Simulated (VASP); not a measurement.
A run of VASP 6.6.1 is set up as follows.

The input INCAR:

```
PREC     = Accurate       # precision mode
ENCUT    = 520            # plane-wave cutoff, eV
EDIFF    = 1E-6           # SCF threshold, eV
ISMEAR   = -1             # smearing method
SIGMA    = 0.02           # smearing width, eV
LREAL    = False          # projectors in reciprocal space
LASPH    = True           # aspherical terms in the spheres
NELM     = 120            # most SCF steps
ALGO     = Normal         # electronic algorithm
ISIF     = 2              # what is computed and relaxed
LWAVE    = False          # write WAVECAR
LCHARG   = False          # write CHGCAR
GGA      = PS             # functional
NBANDS   = 48             # bands
GGA_COMPAT= False
```

The input KPOINTS:

```
regular mesh
0
Gamma
  1 1 1
```

File POSCAR:

```
MgH12Cl2O6
1.0
    6.2658270000      0.0000000000      0.0000000000
    0.0000000000      6.2658270000      0.0000000000
    0.0000000000      0.0000000000      6.2658270000
O H Mg Cl
6 12 1 2
Direct
    0.4842616944      1.1468398346      1.1414454947
    0.1376354630      0.4486877790      1.0254352698
    0.7056690202      0.6040862603      0.3062484808
    0.9130957494      0.1655647371      0.2986357587
    0.5280069175     -0.0003989896      0.5292198460
    0.0779466142      0.7932711835      0.3366834099
    0.5868818274      1.1323006524      1.0067785146
    0.5348535796      1.0139603280      1.2148755464
    0.2001970370      0.3636391493      0.9170856457
    0.0555553162      0.5325394397      0.9223363492
    0.8515875079      0.6497306740      0.3444716875
    0.5980535371      0.7110154813      0.3545421857
    0.9585007693      0.2233863144      0.1458546494
    0.9921595346      0.0379838128      0.3269480629
    0.3971383187      0.0275781633      0.6006868686
    0.6252486703     -0.0858785281      0.6412880534
    0.1466685882      0.7443390952      0.2053679427
    0.1653413029      0.7151968926      0.4451287915
    0.6240038226      0.3099191854      0.3566169318
    0.7898398727      0.7789075568      0.7914517908
    0.3163189791      0.4050702325      0.5606602289
```

Potentials or basis: VASP PAW PBE potentials, release 64 (O, H, Mg, Cl).

The run is started by

```bash
$ cat potpaw_PBE.64/O/POTCAR potpaw_PBE.64/H/POTCAR potpaw_PBE.64/Mg/POTCAR potpaw_PBE.64/Cl/POTCAR > POTCAR
$ mpirun -np 1 vasp_gam > vasp.out
```

(1) Estimate the largest force.

(2) Estimate the pressure.

Results:

(1) 4.296 eV/Å.

(2) 1.3 GPa.

Caveat: the k points lie up to 1.00 Å⁻¹ apart, too coarse for converged energies, forces and pressures; the PAW data sets were made with another functional, which shifts forces and pressure a little.

The PBEsol single point behind this (21 atoms in its input) took 71 s on one MPI rank of Intel Xeon (Emerald Rapids). The host was shared with other jobs.
